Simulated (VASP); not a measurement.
Wanted: the native input for a VASP 6.6.1 run.

| Property | Result |
| --- | --- |
| Task | single point |
| Functional | PBE |
| Potentials or basis | VASP PAW PBE potentials, release 64 (O, Li_sv) |
| Cutoff | 750 eV |
| k mesh | 10 × 10 × 10 |
| Occupations | gaussian, width 0.021 eV |
| Spin | no spin polarisation |
| Dipole correction | no |
| Further INCAR settings | ALGO = Normal; EDIFF = 1e-06; NBANDS = 13 |

The structure of Li2O lies in POSCAR:

```
Li2O
1.0
    0.0000000000      2.3268543819      2.3268543819
    2.3268543819      0.0000000000      2.3268543819
    2.3268543819      2.3268543819      0.0000000000
O Li
1 2
Direct
    0.0000000000      0.0000000000      0.0000000000
    0.2500000000      0.2500000000      0.2500000000
    0.7500000000      0.7500000000      0.7500000000
```

The input as run:

INCAR

```
ALGO = Normal ; EDIFF = 1E-6
ENCUT = 750 ; GGA = PE
GGA_COMPAT = F ; ISIF = 2
ISMEAR = 0 ; LASPH = T
LCHARG = F ; LREAL = F
LWAVE = F ; NBANDS = 13
NELM = 120 ; PREC = Accurate
SIGMA = 0.020999999999999998
```

KPOINTS

```
k-points
0
Gamma
  10 10 10
```

Potentials or basis: VASP PAW PBE potentials, release 64 (O, Li_sv).

Command:

```console
$ cat potpaw_PBE.64/O/POTCAR potpaw_PBE.64/Li_sv/POTCAR > POTCAR
$ mpirun -np 1 vasp_std > vasp.out
```

Results of the run:

```yaml
Pressure: -1.7 GPa
Band_gap_on_the_k_mesh: 4.94 eV, indirect (least direct gap 5.11 eV)
```

Wall time 19 s on 1 thread of Intel Xeon 6975P-C, with other jobs on the host, peak memory 0.17 GiB.
